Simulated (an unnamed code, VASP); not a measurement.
## Sc2GeSe: VASP beside the unnamed code

Contents of INCAR:

```
ALGO = Normal ; EDIFF = 1E-6
ENCUT = 520 ; GGA = PE
ISIF = 2 ; ISMEAR = 0
LASPH = True ; LCHARG = True
LELF = True ; LREAL = False
LVHAR = True ; LWAVE = False
NBANDS = 29 ; NELM = 60
PREC = Accurate ; SIGMA = 0.1
```

Contents of KPOINTS:

```
k-points
0
Gamma
  4 4 4
```

POSCAR

```
Sc2GeSe
1.0
    3.8920991558      0.0000000000      0.0000000000
    0.0000000000      3.8920991558      0.0000000000
    0.0000000000      0.0000000000      5.4806133046
Sc Ge Se
2 1 1
Direct
    0.5000000000      0.5000000000      0.0000000000
    0.0000000000      0.0000000000      0.5000000000
    0.5000000000      0.5000000000      0.5000000000
    0.0000000000      0.0000000000      0.0000000000
```

Input for the unnamed code:

```yaml
crystal:
  lattice:
    - [3.8920991558, 0.0, 0.0]
    - [0.0, 3.8920991558, 0.0]
    - [0.0, 0.0, 5.4806133046]
  atoms:
    - { symbol: Sc, position: [0.5, 0.5, 0.0] }
    - { symbol: Sc, position: [0.0, 0.0, 0.5] }
    - { symbol: Ge, position: [0.5, 0.5, 0.5] }
    - { symbol: Se, position: [0.0, 0.0, 0.0] }
basis:
  ecutwfc: 420
kpoints:
  mp_grid: { grid: [4, 4, 4] }
hamiltonian:
  xc: pbe
scf:
  occupations: { method: gaussian, width: 0.1 }
  lower_state_search: "off"
output:
  forces: true
  stress: true
  eigenvalues: true
```

Change from the starting cell: the structure that the rattled cell fell into.

Alike in both runs: task single point; functional PBE; k mesh 4 × 4 × 4; occupations gaussian, width 0.1 eV; no spin polarisation.

```csv
,VASP,unnamed code
version,VASP 6.6.1,unnamed code
potentials or method,"VASP PAW PBE potentials, release 64 (Sc_sv, Ge_d, Se)","scalar-relativistic, plane waves, PAW"
plane-wave cutoff (eV),520,420
valence electrons in the cell,42,52
```

|  | VASP | unnamed code | unnamed code less VASP |
| --- | --- | --- | --- |
| gap on the k mesh at the Fermi level (eV) | none | none | - |
| pressure (GPa) | 0.1 | 0.0 | -0.18 |
| traceless stress, the component that is largest in VASP (GPa) | 0.18 | 0.19 | +0.002 |

A gap of «none» marks a metal or a gap that the smearing closes. With one functional, cell and mesh, what is left measures potentials, basis and numerics. VASP's potentials hold 42 valence electrons a cell and the unnamed code's 52, so a difference there can come from the potentials and not from the codes.

The k mesh is coarse, so the values compare programs but aren't converged.

Run times:

|  | VASP | unnamed code |
| --- | --- | --- |
| wall time | not given | 3.2 s |
| run on | 1 core | 1 thread |
| processor | Intel Xeon 6975P-C (Granite Rapids) | Arm Neoverse V1 |
| launch command | `mpirun -np 1 vasp_std > vasp.out` | `dft run input.yaml --threads 1 --pin off --max-ram 2560MiB --backend cpu --events-out ev --progress --plain --runs-dir out` |

Each time is that of a single run on a shared host, so it is rough. A time includes anything else that the run computed. The unnamed code was a development build. These times show the scale of the cost.
